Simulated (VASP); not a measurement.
Here is a VASP 6.6.1 calculation.

File INCAR:

```
PREC     = Accurate       # precision mode
ENCUT    = 600            # plane-wave cutoff, eV
EDIFF    = 1E-6           # SCF threshold, eV
ISMEAR   = 0              # smearing method
SIGMA    = 0.05           # smearing width, eV
LREAL    = F              # projectors in reciprocal space
LASPH    = T              # aspherical terms in the spheres
NELM     = 200            # most SCF steps
ALGO     = Normal         # electronic algorithm
ISIF     = 2              # what is computed and relaxed
LWAVE    = F              # write WAVECAR
LCHARG   = T              # write CHGCAR
ISPIN    = 2              # spin polarisation
MAGMOM   = 2.5 -2.5       # initial moments
LORBIT   = 11             # projections on sites
LMAXMIX  = 4              # l up to which the mixer works
GGA      = PE             # functional
LELF     = T              # ELF
LVHAR    = T            
NBANDS   = 19             # bands
GGA_COMPAT= F
```

File KPOINTS:

```
regular mesh
0
Gamma
  16 16 8
```

File POSCAR:

```
Fe
1.0
    0.0000000000      2.8700039254      0.0000000000
    2.8700039254      0.0000000000      0.0000000000
    2.8700039254      2.8700039254     -2.8700039254
Fe
2
Direct
    0.0000000000      0.0000000000      0.0000000000
    0.0000000000      0.0000000000      0.5000000000
```

Potentials or basis: VASP PAW PBE potentials, release 64 (Fe).

The run is started by

```bash
$ cat potpaw_PBE.64/Fe/POTCAR > POTCAR
$ mpirun -np 1 vasp_std > vasp.out
```

Question: Predict the band gap on the k mesh.

Answer: Zero (filled and empty bands overlap).

Question: What does it give for the net moment?

Answer: 0.00 μB per cell.

Question: Estimate the site moments.

Answer: Fe +1.70, -1.70 μB.

Caveat: the cell stands under tension; the antiferromagnetic order is the one typed at the start, and another may lie lower.

Cost: the PBE single point behind this (2 atoms in its input) took 87 s of wall time on one MPI rank of Intel Xeon 8481C. The host was shared with other jobs, which can slow a run.
